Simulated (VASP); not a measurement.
A run of VASP 6.6.1 is set up as follows.

INCAR

```
SYSTEM = Si2Sb5Se
PREC = Accurate
ENCUT = 500
EDIFF = 1E-6
ISMEAR = 0
SIGMA = 0.2
LREAL = .False.
LASPH = .True.
NELM = 120
ALGO = Normal
ISIF = 2
LWAVE = .False.
LCHARG = .True.
GGA = PE
LELF = .True.
LVHAR = .True.
NBANDS = 30
GGA_COMPAT = .False.
```

Contents of KPOINTS:

```
Automatic mesh
0
Gamma
  3 3 3
  0 0 0
```

File POSCAR:

```
Si2Sb5Se
1.0
    0.0000000000      5.9686660588      5.9686660588
    5.9686660588      0.0000000000      5.9686660588
    5.9686660588      5.9686660588      0.0000000000
Si Sb Se
2 5 1
Direct
    0.2500000000      0.2500000000      0.2500000000
    0.0000000000      0.0000000000      0.0000000000
    0.3699139799      0.3699139799      0.3699139799
    0.3699139799      0.3699139799      0.8902580604
    0.3699139799      0.8902580604      0.3699139799
    0.8902580604      0.3699139799      0.3699139799
    0.7500000000      0.7500000000      0.7500000000
    0.5000000000      0.5000000000      0.5000000000
```

Potentials or basis: VASP PAW PBE potentials, release 64 (Si, Sb, Se).

The run is started by

```sh
$ cat potpaw_PBE.64/Si/POTCAR potpaw_PBE.64/Sb/POTCAR potpaw_PBE.64/Se/POTCAR > POTCAR
$ mpirun -np 1 vasp_std > vasp.out
```

Problem. Estimate the largest force.

Solution. 0.043 eV/Å.

Problem. Estimate the pressure.

Solution. -0.1 GPa.

Forces on the atoms (eV/Å):
```
Si   0.000  0.000  0.000
Si   0.000  0.000  0.000
Sb   0.025  0.025  0.025
Sb  -0.025 -0.025  0.025
Sb  -0.025  0.025 -0.025
Sb   0.025 -0.025 -0.025
Sb   0.000  0.000  0.000
Se   0.000  0.000  0.000
```

Caveat: an odd number of electrons without spin polarisation forces a metal; a magnetic or distorted state may lie lower.

Run time: the PBE single point behind this (8 atoms in its input) took 2.2 min of wall time on one MPI rank of Intel Xeon 8481C. The host was shared, so the time is rough.
